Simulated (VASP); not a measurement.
# MnH4 (Fd-3m) in VASP: single point with PBE

Aim: the single point of MnH4 with PBE.

Program: VASP 6.6.1. These are calculated values, not measurements. Logs are shortened: lines on timing, memory, paths and dates and some standing lists are left out, and cuts for length are marked.

## (1) The cell of the first run

It takes space group Fd-3m (No. 227, cubic). Conventional cell: a = 6.353 Å, b = 6.353 Å, c = 6.353 Å, α = 90.00°, β = 90.00°, γ = 90.00°. Within 2.1 Å of Mn (site symmetry -43m) lie 4 H at 1.58 Å. Within 2.1 Å of H (site symmetry 3m) lie 1 Mn at 1.58 Å and 3 H at 1.91 Å.

The cell was generated, and may not be a known phase.

## (2) Single point, PBE, collinear spin, ferromagnetic start

The input, INCAR:

```
SYSTEM = MnH4
PREC = Accurate ; ENCUT = 500
EDIFF = 1E-6 ; ISMEAR = 0
SIGMA = 0.15 ; LREAL = .FALSE.
LASPH = .TRUE. ; NELM = 200
ALGO = Normal ; ISIF = 2
LWAVE = .FALSE. ; LCHARG = .FALSE.
ISPIN = 2 ; MAGMOM = 4 4 0 0 0 0 0 0 0 0
LORBIT = 11 ; LMAXMIX = 4
GGA = PE ; NBANDS = 32
GGA_COMPAT = .FALSE.
```

The input, KPOINTS:

```
Automatic mesh
0
G
  3 3 3
  0 0 0
```

The input, POSCAR:

```
MnH4
1.0
    0.0000000000      3.1766671972      3.1766671972
    3.1766671972      0.0000000000      3.1766671972
    3.1766671972      3.1766671972      0.0000000000
Mn H
2 8
Direct
    0.7500000000      0.7500000000      0.7500000000
    0.5000000000      0.5000000000      0.5000000000
    0.8937160961      0.8937160961      0.8937160961
    0.8937160961      0.8937160961      0.3188517118
    0.8937160961      0.3188517118      0.8937160961
    0.3188517118      0.8937160961      0.8937160961
    0.3562839039      0.3562839039      0.9311482882
    0.3562839039      0.3562839039      0.3562839039
    0.3562839039      0.9311482882      0.3562839039
    0.9311482882      0.3562839039      0.3562839039
```

Potentials or basis: VASP PAW PBE potentials, release 64 (Mn_pv, H).

Started as:

```
> cat potpaw_PBE.64/Mn_pv/POTCAR potpaw_PBE.64/H/POTCAR > POTCAR
> mpirun -np 1 vasp_std > vasp.out
```

OUTCAR:

```text
SYSTEM = MnH4
   PREC = Accurate
   ENCUT = 500
   EDIFF = 1E-6
   ISMEAR = 0
   LREAL = .FALSE.
   LASPH = .TRUE.
   NELM = 200
   ISIF = 2
   ISPIN = 2
   LORBIT = 11
   GGA = PE

 ion  position               nearest neighbor table
   1  0.750  0.750  0.750-   4 1.58   5 1.58   6 1.58   3 1.58   2 2.75   2 2.75   2 2.75   2 2.75

   2  0.500  0.500  0.500-   7 1.58   9 1.58  10 1.58   8 1.58   1 2.75   1 2.75   1 2.75   1 2.75

   3  0.894  0.894  0.894-   1 1.58
   4  0.894  0.894  0.319-   1 1.58
   5  0.894  0.319  0.894-   1 1.58
   6  0.319  0.894  0.894-   1 1.58
   7  0.356  0.356  0.931-   2 1.58
   8  0.356  0.356  0.356-   2 1.58
   9  0.356  0.931  0.356-   2 1.58
  10  0.931  0.356  0.356-   2 1.58

  LATTYP: Found a face centered cubic cell.
 ALAT       =     6.3533343944

  Lattice vectors:

 A1 = (   0.0000000000,   3.1766671972,   3.1766671972)
 A2 = (   3.1766671972,   0.0000000000,   3.1766671972)
 A3 = (   3.1766671972,   3.1766671972,   0.0000000000)

Analysis of symmetry for initial positions (statically):
=====================================================================
 Subroutine PRICEL returns:
 Original cell was already a primitive cell.

 Routine SETGRP: Setting up the symmetry group for a
 face centered cubic supercell.

 Subroutine GETGRP returns: Found 48 space group operations
 (whereof 24 operations were pure point group operations)
 out of a pool of 48 trial point group operations.

The static configuration has the point symmetry T_d .
 The point group associated with its full space group is O_h .

Analysis of symmetry for dynamics (positions and initial velocities):
=====================================================================
 Subroutine PRICEL returns:
 Original cell was already a primitive cell.

 Routine SETGRP: Setting up the symmetry group for a
 face centered cubic supercell.

 Subroutine GETGRP returns: Found 48 space group operations
 (whereof 24 operations were pure point group operations)
 out of a pool of 48 trial point group operations.

The dynamic configuration has the point symmetry T_d .
 The point group associated with its full space group is O_h .

Analysis of structural, dynamic, and magnetic symmetry:
=====================================================================
 Subroutine PRICEL returns:
 Original cell was already a primitive cell.

 Routine SETGRP: Setting up the symmetry group for a
 face centered cubic supercell.

 Subroutine GETGRP returns: Found 48 space group operations
 (whereof 24 operations were pure point group operations)
 out of a pool of 48 trial point group operations.

The overall configuration has the point symmetry T_d .
 The point group associated with its full space group is O_h .

 Subroutine INISYM returns: Found 48 space group operations
 (whereof 24 operations are pure point group operations),
 and found     1 'primitive' translations

----------------------------------------------------------------------------------------

                                     Primitive cell

  volume of cell :      64.1129

  direct lattice vectors                    reciprocal lattice vectors
     0.000000000  3.176667197  3.176667197    -0.157397665  0.157397665  0.157397665
     3.176667197  0.000000000  3.176667197     0.157397665 -0.157397665  0.157397665
     3.176667197  3.176667197  0.000000000     0.157397665  0.157397665 -0.157397665

  length of vectors
     4.492485833  4.492485833  4.492485833     0.272620753  0.272620753  0.272620753

  position of ions in fractional coordinates (direct lattice)
     0.750000000  0.750000000  0.750000000
     0.500000000  0.500000000  0.500000000
     0.893716096  0.893716096  0.893716096
     0.893716096  0.893716096  0.318851712
     0.893716096  0.318851712  0.893716096
     0.318851712  0.893716096  0.893716096
     0.356283904  0.356283904  0.931148288
     0.356283904  0.356283904  0.356283904
     0.356283904  0.931148288  0.356283904
     0.931148288  0.356283904  0.356283904

  ion indices of the primitive-cell ions
   primitive index   ion index
[... 51 lines left out ...]
 SYSTEM =  MnH4
   PREC   = accura    normal or accurate (medium, high low for compatibility)
   ISTART =      0    job   : 0-new  1-cont  2-samecut
   ICHARG =      2    charge: 1-file 2-atom 10-const
   ISPIN  =      2    spin polarized calculation?
   LNONCOLLINEAR =      F non collinear calculations
   LSORBIT =      F    spin-orbit coupling
   LASPH  =      T    aspherical Exc in radial PAW
   ENCUT  =  500.0 eV  36.75 Ry    6.06 a.u.   8.19  8.19  8.19*2*pi/ulx,y,z
   NELM   =    200;   NELMIN=  2; NELMDL= -5     # of ELM steps
   EDIFF  = 0.1E-05   stopping-criterion for ELM
   LREAL  =      F    real-space projection
   EDIFFG = 0.1E-04   stopping-criterion for IOM
   NSW    =      0    number of steps for IOM
   IBRION =     -1    ionic relax: 0-MD 1-quasi-New 2-CG
   NFREE  =      0    steps in history (QN), initial steepest desc. (CG)
   ISIF   =      2    stress and relaxation
   ISYM   =      2    0-nonsym 1-usesym 2-fastsym
   POTIM  = 0.5000    time-step for ionic-motion
   TEBEG  =    0.0;   TEEND  =   0.0 temperature during run
   PSTRESS=    0.0 pullay stress
   NELECT =      34.0000    total number of electrons
   NUPDOWN=      -1.0000    fix difference up-down
   EMIN   =  10.00;   EMAX   =-10.00  energy-range for DOS
   EFERMI =   0.00;   METHOD = LEGACY
   ISMEAR =     0;   SIGMA  =   0.15  broadening in eV -4-tet -1-fermi 0-gaus
   EFERMI_NEDOS =   21; number of points for ismear=-14 and -15
   IALGO  =     38    algorithm
   IMIX   =      4    mixing-type and parameters
     AMIX     =   0.40;   BMIX     =  1.00
     AMIX_MAG =   1.60;   BMIX_MAG =  1.00
  volume/ion in A,a.u.               =       6.41        43.27
  Fermi-wavevector in a.u.,A,eV,Ry     =   1.325113  2.504100 23.890785  1.755923
  Thomas-Fermi vector in A             =   2.454597
   LORBIT       =     11    0 simple, 1 ext, 2 COOP (PROOUT), +10 PAW based schemes
   GGA     = PE    functional components
   LHFCALC =     F    Hartree Fock is set to
   AEXX    =    0.0000 exact exchange contribution
   IVDW    =     0    specifies the selected vdW correction
   LEPSILON=     F    determine dielectric tensor
   LRPA    =     F    only Hartree local field effects (RPA)
 spin polarized calculation
 Gauss-broadening in eV      SIGMA  =   0.15
  energy-cutoff  :      500.00
  volume of cell :       64.11
 maximum number of plane-waves:      1640
 NGX is ok and might be reduce to    36
   NGX = 17   NGY = 17   NGZ = 17

 number of electron      33.9999973 magnetization       4.6672936

 Free energy of the ion-electron system (eV)
  ---------------------------------------------------
  ext. energy  EPLUGINS =         0.00000000
  ---------------------------------------------------
  free energy    TOTEN  =       -38.39296983 eV

  energy without entropy =      -38.36982158  energy(sigma->0) =      -38.38139571

 E-fermi :   2.6059     XC(G=0): -10.4731

 val. band max:        2.3422723174   @ k =  -0.3333   0.3333   0.0000
 cond. band min:       2.6241405897   @ k =  -0.3333   0.3333   0.0000
 fundamental gap:      0.2818682723
 Fermi energy:         2.6059058931

 spin component 1

 k-point     1 :       0.0000    0.0000    0.0000
  band No.  band energies     occupation
      1     -46.5115      1.00000
      2     -46.5115      1.00000
      3     -46.5115      1.00000
      4     -46.4414      1.00000
      5     -46.4414      1.00000
      6     -46.4414      1.00000
[... 117 lines left out ...]
     28      13.9756      0.00000
     29      15.5078      0.00000
 Fermi energy:         2.6059058931

 spin component 2

 k-point     1 :       0.0000    0.0000    0.0000
  band No.  band energies     occupation
      1     -44.0123      1.00000
      2     -44.0123      1.00000
      3     -44.0122      1.00000
      4     -43.9365      1.00000
      5     -43.9365      1.00000
      6     -43.9365      1.00000
[... 117 lines left out ...]
     28      14.4027      0.00000
     29      16.1848      0.00000
 [bands above 29 left out]

------------------------ aborting loop because EDIFF is reached ----------------------------------------

  FORCE on cell =-STRESS in cart. coord.  units (eV):
  Direction    XX          YY          ZZ          XY          YZ          ZX
  --------------------------------------------------------------------------------------
  -------------------------------------------------------------------------------------
  Total       -0.3453817     -0.3453817     -0.3453817      0.0000000      0.0000000      0.0000000
  in kB       -8.6310724     -8.6310724     -8.6310724      0.0000000      0.0000000      0.0000000
  external PRESSURE =      -8.6310724 kB  Pullay stress =       0.0000000 kB

 VOLUME and BASIS-vectors are now :
 -----------------------------------------------------------------------------
  energy-cutoff  :      500.00
  volume of cell :       64.11
      direct lattice vectors                 reciprocal lattice vectors
     0.000000000  3.176667197  3.176667197    -0.157397665  0.157397665  0.157397665
     3.176667197  0.000000000  3.176667197     0.157397665 -0.157397665  0.157397665
     3.176667197  3.176667197  0.000000000     0.157397665  0.157397665 -0.157397665

 POSITION                                       TOTAL-FORCE (eV/Angst)
 -----------------------------------------------------------------------------------
      4.76500      4.76500      4.76500         0.000000      0.000000      0.000000
      3.17667      3.17667      3.17667         0.000000      0.000000      0.000000
      5.67808      5.67808      5.67808        -0.005685     -0.005685     -0.005685
      3.85192      3.85192      5.67808         0.005685      0.005685     -0.005685
      3.85192      5.67808      3.85192         0.005685     -0.005685      0.005685
      5.67808      3.85192      3.85192        -0.005685      0.005685      0.005685
      4.08974      4.08974      2.26359        -0.005685     -0.005685      0.005685
      2.26359      2.26359      2.26359         0.005685      0.005685      0.005685
      4.08974      2.26359      4.08974        -0.005685      0.005685     -0.005685
      2.26359      4.08974      4.08974         0.005685     -0.005685     -0.005685
 -----------------------------------------------------------------------------------
    total drift:                                0.000000      0.000000      0.000000

  FREE ENERGIE OF THE ION-ELECTRON SYSTEM (eV)
  ---------------------------------------------------
  free  energy   TOTEN  =       -38.3929698286 eV

  energy  without entropy=      -38.3698215837  energy(sigma->0) =      -38.38139571

 total charge

# of ion       s       p       d       tot
------------------------------------------
    1        0.404   6.329   5.121  11.854
    2        0.404   6.329   5.121  11.854
    3        0.494   0.016   0.000   0.510
    4        0.494   0.016   0.000   0.510
    5        0.494   0.016   0.000   0.510
    6        0.494   0.016   0.000   0.510
    7        0.494   0.016   0.000   0.510
    8        0.494   0.016   0.000   0.510
    9        0.494   0.016   0.000   0.510
   10        0.494   0.016   0.000   0.510
--------------------------------------------------
tot          4.764  12.784  10.241  27.789

 magnetization (x)

# of ion       s       p       d       tot
------------------------------------------
    1        0.006   0.046   2.317   2.369
    2        0.006   0.046   2.317   2.369
    3       -0.040   0.002   0.000  -0.037
    4       -0.040   0.002   0.000  -0.037
    5       -0.040   0.002   0.000  -0.037
    6       -0.040   0.002   0.000  -0.037
    7       -0.040   0.002   0.000  -0.037
    8       -0.040   0.002   0.000  -0.037
    9       -0.040   0.002   0.000  -0.037
   10       -0.040   0.002   0.000  -0.037
--------------------------------------------------
tot         -0.305   0.108   4.635   4.438
```

It took 57 s on 1 thread of Intel Xeon 8259CL, shared host; peak memory 0.2 GiB.

What came out:

| Property | Result |
| --- | --- |
| Free energy | -38.3930 eV |
| Pressure | -0.9 GPa |
| Largest force | 0.010 eV/Å |
| Net moment | 4.67 μB per cell |
| Site moments | Mn +2.37; H -0.04 μB |
| Valence electrons inside the program's atomic spheres | Mn 11.85; H 0.51 |

Forces in eV/Å, atoms in the order of the input:
```
Mn   0.000  0.000  0.000
Mn   0.000  0.000  0.000
H   -0.006 -0.006 -0.006
H    0.006  0.006 -0.006
H    0.006 -0.006  0.006
H   -0.006  0.006  0.006
H   -0.006 -0.006  0.006
H    0.006  0.006  0.006
H   -0.006  0.006 -0.006
H    0.006 -0.006 -0.006
```

Levels at points of the mesh, in eV from the Fermi level:
Spin up:
| k point | band 16 | band 17 | band 18 | band 19 | band 20 | band 21 | band 22 | band 23 |
| --- | --- | --- | --- | --- | --- | --- | --- | --- |
| (0.00, 0.00, 0.00) | -1.43 | -1.15 | -1.15 | 2.03 | 2.03 | 2.03 | 2.80 | 2.80 |
Spin down:
```csv
k point,band 12,band 13,band 14,band 15,band 16,band 17
"(0.00, 0.00, 0.00)",-1.86,-1.86,-1.69,0.02,0.02,2.14
```

Caveat: the k points lie up to 0.57 Å⁻¹ apart.
